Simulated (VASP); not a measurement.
# TaSi3 (F-43m) in VASP: further runs

Runs on TaSi3. Level: PBE. Tasks: single point, relaxation of cell and atoms.

Everything below comes from runs of VASP 6.6.1. Logs are shortened: lines on timing, memory, paths and dates and some standing lists are left out, and cuts for length are marked.

## (1) The cell of the first run

The structure is cubic, space group F-43m (No. 216). The conventional cell has a = 8.360 Å, b = 8.360 Å, c = 8.360 Å, α = 90.00°, β = 90.00°, γ = 90.00°. Ta (site symmetry -43m) has 6 Si at 2.46 Å within 3.2 Å. Within 3.9 Å of Ta (site symmetry -43m) lie 12 Si at 2.98 Å and 4 Ta at 3.62 Å. Within 3.2 Å of Si (site symmetry 2mm) lie 4 Si at 2.44 Å and 3 Ta at 2.46 to 2.98 Å.

The cell was generated, and may not be a known phase.

## (2) Single point, PBE

Contents of INCAR:

```
PREC = Accurate
ENCUT = 500
EDIFF = 1E-6
ISMEAR = 0
SIGMA = 0.1
LREAL = False
LASPH = True
NELM = 120
ALGO = Normal
ISIF = 2
LWAVE = False
LCHARG = False
GGA = PE
NBANDS = 33
GGA_COMPAT = False
```

Contents of KPOINTS:

```
regular mesh
0
Gamma
  8 8 8
```

Contents of POSCAR:

```
TaSi3
1.0
    0.0000000000      4.1799501344      4.1799501344
    4.1799501344      0.0000000000      4.1799501344
    4.1799501344      4.1799501344      0.0000000000
Ta Si
2 6
Direct
    0.5000000000      0.5000000000      0.5000000000
    0.7500000000      0.7500000000      0.7500000000
    0.2060856513      0.7939143487      0.7939143487
    0.7939143487      0.2060856513      0.2060856513
    0.7939143487      0.7939143487      0.2060856513
    0.2060856513      0.2060856513      0.7939143487
    0.2060856513      0.7939143487      0.2060856513
    0.7939143487      0.2060856513      0.7939143487
```

Potentials or basis: VASP PAW PBE potentials, release 64 (Ta_pv, Si).

On the command line:

```console
$ cat potpaw_PBE.64/Ta_pv/POTCAR potpaw_PBE.64/Si/POTCAR > POTCAR
$ mpirun -np 1 vasp_std > vasp.out
```

OUTCAR:

```text
PREC = Accurate
   ENCUT = 500
   EDIFF = 1E-6
   ISMEAR = 0
   LREAL = False
   LASPH = True
   NELM = 120
   ISIF = 2
   GGA = PE

 ion  position               nearest neighbor table
   1  0.500  0.500  0.500-   3 2.46   4 2.46   5 2.46   6 2.46   7 2.46   8 2.46
   2  0.750  0.750  0.750-   3 2.98   5 2.98   8 2.98   4 2.98   5 2.98   7 2.98   4 2.98   6 2.98
                             8 2.98   3 2.98   6 2.98   7 2.98
   3  0.206  0.794  0.794-   5 2.44   6 2.44   7 2.44   8 2.44   1 2.46   2 2.98   2 2.98
   4  0.794  0.206  0.206-   5 2.44   6 2.44   7 2.44   8 2.44   1 2.46   2 2.98   2 2.98
   5  0.794  0.794  0.206-   3 2.44   4 2.44   7 2.44   8 2.44   1 2.46   2 2.98   2 2.98
   6  0.206  0.206  0.794-   3 2.44   4 2.44   7 2.44   8 2.44   1 2.46   2 2.98   2 2.98
   7  0.206  0.794  0.206-   3 2.44   4 2.44   5 2.44   6 2.44   1 2.46   2 2.98   2 2.98
   8  0.794  0.206  0.794-   3 2.44   4 2.44   5 2.44   6 2.44   1 2.46   2 2.98   2 2.98

  LATTYP: Found a face centered cubic cell.
 ALAT       =     8.3599002688

  Lattice vectors:

 A1 = (   0.0000000000,   4.1799501344,   4.1799501344)
 A2 = (   4.1799501344,   0.0000000000,   4.1799501344)
 A3 = (   4.1799501344,   4.1799501344,   0.0000000000)

Analysis of symmetry for initial positions (statically):
=====================================================================
 Subroutine PRICEL returns:
 Original cell was already a primitive cell.

 Routine SETGRP: Setting up the symmetry group for a
 face centered cubic supercell.

 Subroutine GETGRP returns: Found 24 space group operations
 (whereof 24 operations were pure point group operations)
 out of a pool of 48 trial point group operations.

The static configuration has the point symmetry T_d .

Analysis of symmetry for dynamics (positions and initial velocities):
=====================================================================
 Subroutine PRICEL returns:
 Original cell was already a primitive cell.

 Routine SETGRP: Setting up the symmetry group for a
 face centered cubic supercell.

 Subroutine GETGRP returns: Found 24 space group operations
 (whereof 24 operations were pure point group operations)
 out of a pool of 48 trial point group operations.

The dynamic configuration has the point symmetry T_d .

 Subroutine INISYM returns: Found 24 space group operations
 (whereof 24 operations are pure point group operations),
 and found     1 'primitive' translations

----------------------------------------------------------------------------------------

                                     Primitive cell

  volume of cell :     146.0640

  direct lattice vectors                    reciprocal lattice vectors
     0.000000000  4.179950134  4.179950134    -0.119618652  0.119618652  0.119618652
     4.179950134  0.000000000  4.179950134     0.119618652 -0.119618652  0.119618652
     4.179950134  4.179950134  0.000000000     0.119618652  0.119618652 -0.119618652

  length of vectors
     5.911342170  5.911342170  5.911342170     0.207185583  0.207185583  0.207185583

  position of ions in fractional coordinates (direct lattice)
     0.500000000  0.500000000  0.500000000
     0.750000000  0.750000000  0.750000000
     0.206085651  0.793914349  0.793914349
     0.793914349  0.206085651  0.206085651
     0.793914349  0.793914349  0.206085651
     0.206085651  0.206085651  0.793914349
     0.206085651  0.793914349  0.206085651
     0.793914349  0.206085651  0.793914349

  ion indices of the primitive-cell ions
   primitive index   ion index
                 1           1
                 2           2
                 3           3
                 4           4
                 5           5
                 6           6
                 7           7
                 8           8

----------------------------------------------------------------------------------------

 KPOINTS: regular mesh

Automatic generation of k-mesh.
 Grid dimensions read from file:
 generate k-points for:    8    8    8

 Generating k-lattice:

  Cartesian coordinates                     Fractional coordinates (reciprocal lattice)
    -0.014952331  0.014952331  0.014952331     0.125000000  0.000000000  0.000000000
     0.014952331 -0.014952331  0.014952331     0.000000000  0.125000000  0.000000000
     0.014952331  0.014952331 -0.014952331     0.000000000  0.000000000  0.125000000

  Length of vectors
     0.025898198  0.025898198  0.025898198

  Shift w.r.t. Gamma in fractional coordinates (k-lattice)
     0.000000000  0.000000000  0.000000000

 Subroutine IBZKPT returns following result:
 ===========================================

 Found     29 irreducible k-points:

 Following reciprocal coordinates:
            Coordinates               Weight
  0.000000  0.000000  0.000000      1.000000
  0.125000  0.000000  0.000000      8.000000
  0.250000  0.000000  0.000000      8.000000
  0.375000  0.000000  0.000000      8.000000
  0.500000  0.000000  0.000000      4.000000
  0.125000  0.125000  0.000000      6.000000
[... 16 lines left out ...]
  0.500000  0.250000  0.125000     48.000000
 -0.375000  0.250000  0.125000     24.000000
 [... further k-points ...]
   k-points           NKPTS =     29   k-points in BZ     NKDIM =     29   number of bands    NBANDS=     33
   number of dos      NEDOS =    301   number of ions     NIONS =      8
   total plane-waves  NPLWV = 110592
   dimension x,y,z NGX =    48 NGY =   48 NGZ =   48
   dimension x,y,z NGXF=    96 NGYF=   96 NGZF=   96
   ions per type =               2   6
   NGX,Y,Z   is equivalent  to a cutoff of  13.50, 13.50, 13.50 a.u.
   NGXF,Y,Z  is equivalent  to a cutoff of  27.00, 27.00, 27.00 a.u.
 SYSTEM =  unknown system
   PREC   = accura    normal or accurate (medium, high low for compatibility)
   ISTART =      0    job   : 0-new  1-cont  2-samecut
   ICHARG =      2    charge: 1-file 2-atom 10-const
   ISPIN  =      1    spin polarized calculation?
   LNONCOLLINEAR =      F non collinear calculations
   LSORBIT =      F    spin-orbit coupling
   LASPH  =      T    aspherical Exc in radial PAW
   ENCUT  =  500.0 eV  36.75 Ry    6.06 a.u.  10.78 10.78 10.78*2*pi/ulx,y,z
   NELM   =    120;   NELMIN=  2; NELMDL= -5     # of ELM steps
   EDIFF  = 0.1E-05   stopping-criterion for ELM
   LREAL  =      F    real-space projection
   EDIFFG = 0.1E-04   stopping-criterion for IOM
   NSW    =      0    number of steps for IOM
   IBRION =     -1    ionic relax: 0-MD 1-quasi-New 2-CG
   NFREE  =      0    steps in history (QN), initial steepest desc. (CG)
   ISIF   =      2    stress and relaxation
   ISYM   =      2    0-nonsym 1-usesym 2-fastsym
   POTIM  = 0.5000    time-step for ionic-motion
   TEBEG  =    0.0;   TEEND  =   0.0 temperature during run
   PSTRESS=    0.0 pullay stress
   NELECT =      46.0000    total number of electrons
   NUPDOWN=      -1.0000    fix difference up-down
   EMIN   =  10.00;   EMAX   =-10.00  energy-range for DOS
   EFERMI =   0.00;   METHOD = LEGACY
   ISMEAR =     0;   SIGMA  =   0.10  broadening in eV -4-tet -1-fermi 0-gaus
   EFERMI_NEDOS =   21; number of points for ismear=-14 and -15
   IALGO  =     38    algorithm
   IMIX   =      4    mixing-type and parameters
     AMIX     =   0.40;   BMIX     =  1.00
     AMIX_MAG =   1.60;   BMIX_MAG =  1.00
  volume/ion in A,a.u.               =      18.26       123.21
  Fermi-wavevector in a.u.,A,eV,Ry     =   1.113815  2.104805 16.879164  1.240584
  Thomas-Fermi vector in A             =   2.250404
   LORBIT       =      0    0 simple, 1 ext, 2 COOP (PROOUT), +10 PAW based schemes
   GGA     = PE    functional components
   LHFCALC =     F    Hartree Fock is set to
   AEXX    =    0.0000 exact exchange contribution
   IVDW    =     0    specifies the selected vdW correction
   LEPSILON=     F    determine dielectric tensor
   LRPA    =     F    only Hartree local field effects (RPA)
 non-spin polarized calculation
 Gauss-broadening in eV      SIGMA  =   0.10
  energy-cutoff  :      500.00
  volume of cell :      146.06
 maximum number of plane-waves:      3728
 NGX is ok and might be reduce to    48

 number of electron      46.0000003 magnetization

 Free energy of the ion-electron system (eV)
  ---------------------------------------------------
  ext. energy  EPLUGINS =         0.00000000
  ---------------------------------------------------
  free energy    TOTEN  =       -53.32212591 eV

  energy without entropy =      -53.29305704  energy(sigma->0) =      -53.30759148

 E-fermi :   6.9343     XC(G=0): -10.4883

 val. band max:        6.9287658840   @ k =  -0.1250   0.1250   0.0000
 cond. band min:       6.9347289974   @ k =  -0.2500   0.1250   0.0000
 fundamental gap:      0.0059631134
 Fermi energy:         6.9343183251

 k-point     1 :       0.0000    0.0000    0.0000
  band No.  band energies     occupation
      1     -28.5896      2.00000
      2     -28.5896      2.00000
      3     -28.5896      2.00000
      4     -27.0750      2.00000
      5     -27.0750      2.00000
      6     -27.0750      2.00000
[... 25 lines left out ...]
     32       9.2153      0.00000
     33       9.7759      0.00000

 k-point     2 :       0.1250    0.0000    0.0000
  band No.  band energies     occupation
      1     -28.5897      2.00000
      2     -28.5897      2.00000
      3     -28.5897      2.00000
      4     -27.0751      2.00000
      5     -27.0750      2.00000
      6     -27.0750      2.00000
[... 25 lines left out ...]
     32       9.4879      0.00000
     33       9.9816      0.00000
[... 754 lines left out ...]
     32      10.4233      0.00000
     33      10.7889      0.00000

 k-point    24 :      -0.3750    0.2500    0.1250
  band No.  band energies     occupation
      1     -28.5903      2.00000
      2     -28.5900      2.00000
      3     -28.5897      2.00000
      4     -27.0755      2.00000
      5     -27.0749      2.00000
      6     -27.0749      2.00000
[... 25 lines left out ...]
     32      10.4758      0.00000
     33      10.6145      0.00000

 [... further k-points ...]

------------------------ aborting loop because EDIFF is reached ----------------------------------------

  FORCE on cell =-STRESS in cart. coord.  units (eV):
  Direction    XX          YY          ZZ          XY          YZ          ZX
  --------------------------------------------------------------------------------------
  -------------------------------------------------------------------------------------
  Total        0.0316653      0.0316653      0.0316653      0.0000000      0.0000000      0.0000000
  in kB        0.3473368      0.3473368      0.3473368      0.0000000      0.0000000      0.0000000
  external PRESSURE =       0.3473368 kB  Pullay stress =       0.0000000 kB

 VOLUME and BASIS-vectors are now :
 -----------------------------------------------------------------------------
  energy-cutoff  :      500.00
  volume of cell :      146.06
      direct lattice vectors                 reciprocal lattice vectors
     0.000000000  4.179950134  4.179950134    -0.119618652  0.119618652  0.119618652
     4.179950134  0.000000000  4.179950134     0.119618652 -0.119618652  0.119618652
     4.179950134  4.179950134  0.000000000     0.119618652  0.119618652 -0.119618652

 POSITION                                       TOTAL-FORCE (eV/Angst)
 -----------------------------------------------------------------------------------
      4.17995      4.17995      4.17995         0.000000     -0.000000     -0.000000
      6.26993      6.26993      6.26993         0.000000     -0.000000     -0.000000
      6.63704      4.17995      4.17995         0.027153     -0.000000     -0.000000
      1.72286      4.17995      4.17995        -0.027153     -0.000000     -0.000000
      4.17995      4.17995      6.63704         0.000000     -0.000000      0.027153
      4.17995      4.17995      1.72286         0.000000     -0.000000     -0.027153
      4.17995      1.72286      4.17995         0.000000     -0.027153     -0.000000
      4.17995      6.63704      4.17995         0.000000      0.027153     -0.000000
 -----------------------------------------------------------------------------------
    total drift:                               -0.000000     -0.000000     -0.000000

  FREE ENERGIE OF THE ION-ELECTRON SYSTEM (eV)
  ---------------------------------------------------
  free  energy   TOTEN  =       -53.3221259103 eV

  energy  without entropy=      -53.2930570401  energy(sigma->0) =      -53.30759148
```

Wall time 3.4 min (1 thread of Intel Xeon 8259CL, shared host); peak memory 0.36 GiB.

Results:

- Free energy: -53.3221 eV
- Pressure: 0.0 GPa
- Largest force: 0.027 eV/Å
- Band gap on the k mesh: zero (bands 23 and 24 overlap by 0.49 eV)

Forces on the atoms (eV/Å):
```
Ta   0.000  0.000  0.000
Ta   0.000  0.000  0.000
Si   0.027  0.000  0.000
Si  -0.027  0.000  0.000
Si   0.000  0.000  0.027
Si   0.000  0.000 -0.027
Si   0.000 -0.027  0.000
Si   0.000  0.027  0.000
```

Caveat: spin-orbit coupling is left out, which moves the levels of the heavy elements.

## (3) Relaxation of cell and atoms, PBE

Contents of INCAR:

```
SYSTEM = TaSi3
  ALGO = Normal
  EDIFF = 1E-7
  EDIFFG = -0.01
  ENCUT = 500
  GGA = PE
  GGA_COMPAT = .FALSE.
  IBRION = 2
  ISIF = 3
  ISMEAR = 0
  LASPH = .TRUE.
  LCHARG = .FALSE.
  LREAL = .FALSE.
  LWAVE = .FALSE.
  NELM = 120
  NELMIN = 4
  NSW = 100
  PREC = Accurate
  SIGMA = 0.1
```

Contents of KPOINTS:

```
k-points
0
G
  8 8 8
  0 0 0
```

Contents of POSCAR:

```
TaSi3
1.0
    0.0000000000      4.1800375301      4.1800375301
    4.1800375301      0.0000000000      4.1800375301
    4.1800375301      4.1800375301      0.0000000000
Ta Si
2 6
Direct
    0.5000000000      0.5000000000      0.5000000000
    0.7500000000      0.7500000000      0.7500000000
    0.2059984673      0.7940015327      0.7940015327
    0.7940015327      0.2059984673      0.2059984673
    0.7940015327      0.7940015327      0.2059984673
    0.2059984673      0.2059984673      0.7940015327
    0.2059984673      0.7940015327      0.2059984673
    0.7940015327      0.2059984673      0.7940015327
```

Potentials or basis: VASP PAW PBE potentials, release 64 (Ta_pv, Si).

On the command line:

```console
$ cat potpaw_PBE.64/Ta_pv/POTCAR potpaw_PBE.64/Si/POTCAR > POTCAR
$ mpirun -np 1 vasp_std > vasp.out
```

Run time: 3.1 min. Hardware: 1 thread of Intel Xeon 8259CL, shared host; peak memory 0.37 GiB.

The run converged. Its results:

```yaml
Free_energy: -53.3222 eV
Pressure_after_relaxing: 0.0 GPa
Largest_force_after_relaxing: 0.004 eV/Å
Band_gap_on_the_k_mesh: zero (bands 23 and 24 overlap by 0.49 eV)
```

Forces in eV/Å, atoms in the order of the input:
```
Ta   0.000  0.000  0.000
Ta   0.000  0.000  0.000
Si   0.004  0.000  0.000
Si  -0.004  0.000  0.000
Si   0.000  0.000  0.004
Si   0.000  0.000 -0.004
Si   0.000 -0.004  0.000
Si   0.000  0.004  0.000
```

Final structure:
```cif
data_structure
_symmetry_space_group_name_H-M 'P 1'
_symmetry_Int_Tables_number 1
_cell_length_a 5.9115
_cell_length_b 5.9115
_cell_length_c 5.9115
_cell_angle_alpha 60.000
_cell_angle_beta 60.000
_cell_angle_gamma 60.000
_cell_volume 146.07
loop_
_atom_site_label
_atom_site_type_symbol
_atom_site_fract_x
_atom_site_fract_y
_atom_site_fract_z
_atom_site_occupancy
Ta1 Ta 0.50000 0.50000 0.50000 1
Ta2 Ta 0.75000 0.75000 0.75000 1
Si1 Si 0.20600 0.79400 0.79400 1
Si2 Si 0.79400 0.20600 0.20600 1
Si3 Si 0.79400 0.79400 0.20600 1
Si4 Si 0.20600 0.20600 0.79400 1
Si5 Si 0.20600 0.79400 0.20600 1
Si6 Si 0.79400 0.20600 0.79400 1
```

Levels at points of the mesh, in eV from the Fermi level:
| k point | band 21 | band 22 | band 23 | band 24 | band 25 | band 26 |
| --- | --- | --- | --- | --- | --- | --- |
| (0.00, 0.00, 0.00) | -0.20 | -0.20 | -0.17 | -0.17 | -0.17 | 1.72 |
| (0.50, 0.00, 0.00) | -2.61 | -1.74 | 0.32 | 0.32 | 0.44 | 1.15 |
| (0.50, 0.50, 0.00) | -1.46 | -1.46 | -0.06 | 0.59 | 0.91 | 0.91 |

Caveat: the relaxation stopped at its first step, so nothing moved; spin-orbit coupling is left out, which moves the levels of the heavy elements.
